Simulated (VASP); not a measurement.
# CoSn3 (Pm-3m) in VASP: single point with PBE

Aim: the single point of CoSn3 with PBE.

Program: VASP 6.6.1. These are calculated values, not measurements. Logs are shortened: lines on timing, memory, paths and dates and some standing lists are left out, and cuts for length are marked.

## Step 1: The cell of the first run

It takes space group Pm-3m (No. 221, cubic). Conventional cell: a = 4.492 Å, b = 4.492 Å, c = 4.492 Å, α = 90.00°, β = 90.00°, γ = 90.00°. Sn (site symmetry 4/mmm) has 8 Sn at 3.18 Å and 4 Co at 3.18 Å within 4.2 Å. Co (site symmetry m-3m) has 12 Sn at 3.18 Å within 4.2 Å.

## Step 2: Single point, PBE, collinear spin, ferromagnetic start

The input, INCAR:

```
ALGO     = Normal         # electronic algorithm
EDIFF    = 1E-6           # SCF threshold, eV
ENCUT    = 520            # plane-wave cutoff, eV
GGA      = PE             # functional
ISIF     = 2              # what is computed and relaxed
ISMEAR   = 0              # smearing method
ISPIN    = 2              # spin polarisation
LASPH    = True           # aspherical terms in the spheres
LCHARG   = True           # write CHGCAR
LELF     = True           # ELF
LMAXMIX  = 4              # l up to which the mixer works
LORBIT   = 11             # projections on sites
LREAL    = False          # projectors in reciprocal space
LVHAR    = True         
LWAVE    = False          # write WAVECAR
MAGMOM   = 0 0 0 3.5      # initial moments
NBANDS   = 38             # bands
NELM     = 150            # most SCF steps
PREC     = Accurate       # precision mode
SIGMA    = 0.1            # smearing width, eV
```

The input, KPOINTS:

```
k-points
0
Gamma
  10 10 10
```

The input, POSCAR:

```
CoSn3
1.0
    4.4922809632      0.0000000000      0.0000000000
    0.0000000000      4.4922809632      0.0000000000
    0.0000000000      0.0000000000      4.4922809632
Sn Co
3 1
Direct
    0.0000000000      0.5000000000      0.5000000000
    0.5000000000      0.0000000000      0.5000000000
    0.5000000000      0.5000000000      0.0000000000
    0.0000000000      0.0000000000      0.0000000000
```

Potentials or basis: VASP PAW PBE potentials, release 64 (Sn_d, Co).

On the command line:

```
cat potpaw_PBE.64/Sn_d/POTCAR potpaw_PBE.64/Co/POTCAR > POTCAR
mpirun -np 1 vasp_std > vasp.out
```

OUTCAR:

```text
EDIFF = 1E-6
   ENCUT = 520
   GGA = PE
   ISIF = 2
   ISMEAR = 0
   ISPIN = 2
   LASPH = True
   LORBIT = 11
   LREAL = False
   NELM = 150
   PREC = Accurate

 ion  position               nearest neighbor table
   1  0.000  0.500  0.500-   2 3.18   3 3.18   4 3.18   3 3.18   4 3.18   2 3.18   4 3.18   4 3.18
                             2 3.18   3 3.18   3 3.18   2 3.18
   2  0.500  0.000  0.500-   1 3.18   3 3.18   4 3.18   3 3.18   4 3.18   1 3.18   3 3.18   3 3.18
                             1 3.18   4 3.18   4 3.18   1 3.18
   3  0.500  0.500  0.000-   1 3.18   2 3.18   4 3.18   1 3.18   2 3.18   2 3.18   4 3.18   2 3.18
                             1 3.18   4 3.18   1 3.18   4 3.18
   4  0.000  0.000  0.000-   1 3.18   2 3.18   3 3.18   1 3.18   2 3.18   1 3.18   3 3.18   1 3.18
                             2 3.18   3 3.18   2 3.18   3 3.18

  LATTYP: Found a simple cubic cell.
 ALAT       =     4.4922809632

  Lattice vectors:

 A1 = (   4.4922809632,   0.0000000000,   0.0000000000)
 A2 = (   0.0000000000,   4.4922809632,   0.0000000000)
 A3 = (   0.0000000000,   0.0000000000,   4.4922809632)

Analysis of symmetry for initial positions (statically):
=====================================================================
 Subroutine PRICEL returns:
 Original cell was already a primitive cell.

 Routine SETGRP: Setting up the symmetry group for a
 simple cubic supercell.

 Subroutine GETGRP returns: Found 48 space group operations
 (whereof 48 operations were pure point group operations)
 out of a pool of 48 trial point group operations.

The static configuration has the point symmetry O_h .

Analysis of symmetry for dynamics (positions and initial velocities):
=====================================================================
 Subroutine PRICEL returns:
 Original cell was already a primitive cell.

 Routine SETGRP: Setting up the symmetry group for a
 simple cubic supercell.

 Subroutine GETGRP returns: Found 48 space group operations
 (whereof 48 operations were pure point group operations)
 out of a pool of 48 trial point group operations.

The dynamic configuration has the point symmetry O_h .

Analysis of structural, dynamic, and magnetic symmetry:
=====================================================================
 Subroutine PRICEL returns:
 Original cell was already a primitive cell.

 Routine SETGRP: Setting up the symmetry group for a
 simple cubic supercell.

 Subroutine GETGRP returns: Found 48 space group operations
 (whereof 48 operations were pure point group operations)
 out of a pool of 48 trial point group operations.

The overall configuration has the point symmetry O_h .

 Subroutine INISYM returns: Found 48 space group operations
 (whereof 48 operations are pure point group operations),
 and found     1 'primitive' translations

----------------------------------------------------------------------------------------

                                     Primitive cell

  volume of cell :      90.6569

  direct lattice vectors                    reciprocal lattice vectors
     4.492280963  0.000000000  0.000000000     0.222604064  0.000000000  0.000000000
     0.000000000  4.492280963  0.000000000     0.000000000  0.222604064  0.000000000
     0.000000000  0.000000000  4.492280963     0.000000000  0.000000000  0.222604064

  length of vectors
     4.492280963  4.492280963  4.492280963     0.222604064  0.222604064  0.222604064

  position of ions in fractional coordinates (direct lattice)
     0.000000000  0.500000000  0.500000000
     0.500000000  0.000000000  0.500000000
     0.500000000  0.500000000  0.000000000
     0.000000000  0.000000000  0.000000000

  ion indices of the primitive-cell ions
   primitive index   ion index
                 1           1
                 2           2
                 3           3
                 4           4

----------------------------------------------------------------------------------------

 KPOINTS: k-points

Automatic generation of k-mesh.
 Grid dimensions read from file:
 generate k-points for:   10   10   10

 Generating k-lattice:

  Cartesian coordinates                     Fractional coordinates (reciprocal lattice)
     0.022260406  0.000000000  0.000000000     0.100000000  0.000000000  0.000000000
     0.000000000  0.022260406  0.000000000     0.000000000  0.100000000  0.000000000
     0.000000000  0.000000000  0.022260406     0.000000000  0.000000000  0.100000000

  Length of vectors
     0.022260406  0.022260406  0.022260406

  Shift w.r.t. Gamma in fractional coordinates (k-lattice)
     0.000000000  0.000000000  0.000000000

 Subroutine IBZKPT returns following result:
 ===========================================

 Found     56 irreducible k-points:

 Following reciprocal coordinates:
            Coordinates               Weight
  0.000000  0.000000  0.000000      1.000000
  0.100000  0.000000  0.000000      6.000000
  0.200000  0.000000  0.000000      6.000000
  0.300000  0.000000  0.000000      6.000000
  0.400000  0.000000  0.000000      6.000000
  0.500000  0.000000  0.000000      3.000000
[... 16 lines left out ...]
  0.200000  0.100000  0.100000     24.000000
  0.300000  0.100000  0.100000     24.000000
 [... further k-points ...]
   k-points           NKPTS =     56   k-points in BZ     NKDIM =     56   number of bands    NBANDS=     38
   number of dos      NEDOS =    301   number of ions     NIONS =      4
   total plane-waves  NPLWV =  46656
   dimension x,y,z NGX =    36 NGY =   36 NGZ =   36
   dimension x,y,z NGXF=    72 NGYF=   72 NGZF=   72
   ions per type =               3   1
   NGX,Y,Z   is equivalent  to a cutoff of  13.32, 13.32, 13.32 a.u.
   NGXF,Y,Z  is equivalent  to a cutoff of  26.65, 26.65, 26.65 a.u.
 SYSTEM =  unknown system
   PREC   = accura    normal or accurate (medium, high low for compatibility)
   ISTART =      0    job   : 0-new  1-cont  2-samecut
   ICHARG =      2    charge: 1-file 2-atom 10-const
   ISPIN  =      2    spin polarized calculation?
   LNONCOLLINEAR =      F non collinear calculations
   LSORBIT =      F    spin-orbit coupling
   LASPH  =      T    aspherical Exc in radial PAW
   ENCUT  =  520.0 eV  38.22 Ry    6.18 a.u.   8.35  8.35  8.35*2*pi/ulx,y,z
   NELM   =    150;   NELMIN=  2; NELMDL= -5     # of ELM steps
   EDIFF  = 0.1E-05   stopping-criterion for ELM
   LREAL  =      F    real-space projection
[... 7 lines left out ...]
   TEBEG  =    0.0;   TEEND  =   0.0 temperature during run
   PSTRESS=    0.0 pullay stress
   NELECT =      51.0000    total number of electrons
   NUPDOWN=      -1.0000    fix difference up-down
   EMIN   =  10.00;   EMAX   =-10.00  energy-range for DOS
   EFERMI =   0.00;   METHOD = LEGACY
   ISMEAR =     0;   SIGMA  =   0.10  broadening in eV -4-tet -1-fermi 0-gaus
   EFERMI_NEDOS =   21; number of points for ismear=-14 and -15
   IALGO  =     38    algorithm
   IMIX   =      4    mixing-type and parameters
     AMIX     =   0.40;   BMIX     =  1.00
     AMIX_MAG =   1.60;   BMIX_MAG =  1.00
  volume/ion in A,a.u.               =      22.66       152.95
  Fermi-wavevector in a.u.,A,eV,Ry     =   1.351444  2.553858 24.849684  1.826400
  Thomas-Fermi vector in A             =   2.478865
   LORBIT       =     11    0 simple, 1 ext, 2 COOP (PROOUT), +10 PAW based schemes
   GGA     = PE    functional components
   LHFCALC =     F    Hartree Fock is set to
   AEXX    =    0.0000 exact exchange contribution
   IVDW    =     0    specifies the selected vdW correction
   LEPSILON=     F    determine dielectric tensor
   LRPA    =     F    only Hartree local field effects (RPA)
 spin polarized calculation
 Gauss-broadening in eV      SIGMA  =   0.10
  energy-cutoff  :      520.00
  volume of cell :       90.66
 maximum number of plane-waves:      2469
 NGX is ok and might be reduce to    36
   NGX = 17   NGY = 17   NGZ = 17

 number of electron      50.9999988 magnetization       1.4557597

 Free energy of the ion-electron system (eV)
  ---------------------------------------------------
  ext. energy  EPLUGINS =         0.00000000
  ---------------------------------------------------
  free energy    TOTEN  =       -16.82965871 eV

  energy without entropy =      -16.80831222  energy(sigma->0) =      -16.81898547

 E-fermi :   8.6522     XC(G=0): -10.8594

 val. band max:        8.6460976767   @ k =   0.4000   0.3000   0.2000
 cond. band min:       8.6541583272   @ k =   0.5000   0.4000   0.3000
 fundamental gap:      0.0080606506
 Fermi energy:         8.6522227272

 spin component 1

 k-point     1 :       0.0000    0.0000    0.0000
  band No.  band energies     occupation
      1     -13.0763      1.00000
      2     -13.0763      1.00000
      3     -13.0763      1.00000
      4     -13.0602      1.00000
      5     -12.9140      1.00000
      6     -12.9140      1.00000
[... 29 lines left out ...]
     36      16.1946      0.00000
     37      16.3597      0.00000
[... 918 lines left out ...]
     36      17.5659      0.00000
     37      18.4274      0.00000

 [... further k-points ...]

 spin component 2

 k-point     1 :       0.0000    0.0000    0.0000
  band No.  band energies     occupation
      1     -13.0732      1.00000
      2     -13.0732      1.00000
      3     -13.0732      1.00000
      4     -13.0539      1.00000
      5     -12.9161      1.00000
      6     -12.9161      1.00000
[... 29 lines left out ...]
     36      16.2993      0.00000
     37      16.3950      0.00000
[... 918 lines left out ...]
     36      17.6773      0.00000
     37      18.4583      0.00000

 [... further k-points ...]

 [bands above 37 left out]

------------------------ aborting loop because EDIFF is reached ----------------------------------------

  FORCE on cell =-STRESS in cart. coord.  units (eV):
  Direction    XX          YY          ZZ          XY          YZ          ZX
  --------------------------------------------------------------------------------------
  -------------------------------------------------------------------------------------
  Total       -0.0400958     -0.0400958     -0.0400958      0.0000000      0.0000000     -0.0000000
  in kB       -0.7086125     -0.7086125     -0.7086125      0.0000000      0.0000000     -0.0000000
  external PRESSURE =      -0.7086125 kB  Pullay stress =       0.0000000 kB

 VOLUME and BASIS-vectors are now :
 -----------------------------------------------------------------------------
  energy-cutoff  :      520.00
  volume of cell :       90.66
      direct lattice vectors                 reciprocal lattice vectors
     4.492280963  0.000000000  0.000000000     0.222604064  0.000000000  0.000000000
     0.000000000  4.492280963  0.000000000     0.000000000  0.222604064  0.000000000
     0.000000000  0.000000000  4.492280963     0.000000000  0.000000000  0.222604064

 POSITION                                       TOTAL-FORCE (eV/Angst)
 -----------------------------------------------------------------------------------
      0.00000      2.24614      2.24614         0.000000      0.000000      0.000000
      2.24614      0.00000      2.24614         0.000000      0.000000      0.000000
      2.24614      2.24614      0.00000         0.000000      0.000000      0.000000
      0.00000      0.00000      0.00000         0.000000      0.000000      0.000000
 -----------------------------------------------------------------------------------
    total drift:                                0.000000      0.000000      0.000000

  FREE ENERGIE OF THE ION-ELECTRON SYSTEM (eV)
  ---------------------------------------------------
  free  energy   TOTEN  =       -16.8296587114 eV

  energy  without entropy=      -16.8083122211  energy(sigma->0) =      -16.81898547

 total charge

# of ion       s       p       d       tot
------------------------------------------
    1        1.265   0.957   9.996  12.218
    2        1.265   0.957   9.996  12.218
    3        1.265   0.957   9.996  12.218
    4        0.323   0.172   7.318   7.813
--------------------------------------------------
tot          4.117   3.041  37.308  44.466

 magnetization (x)

# of ion       s       p       d       tot
------------------------------------------
    1        0.014  -0.016  -0.002  -0.003
    2        0.014  -0.016  -0.002  -0.003
    3        0.014  -0.016  -0.002  -0.003
    4        0.017   0.010   1.479   1.507
--------------------------------------------------
tot          0.059  -0.036   1.473   1.497
```

It took 7.3 min on 1 thread of Intel Xeon Platinum 8259CL at 2.50GHz (Skylake/Cascade Lake), shared host; peak memory 0.42 GiB.

What came out:

```
Free energy                                           : -16.8297 eV
Pressure                                              : -0.1 GPa
Net moment                                            : 1.46 μB per cell
Site moments                                          : Sn -0.00; Co +1.51 μB
Valence electrons inside the program's atomic spheres : Sn 12.22; Co 7.81
```

Caveat: spin-orbit coupling is left out, which moves the levels of the heavy elements.
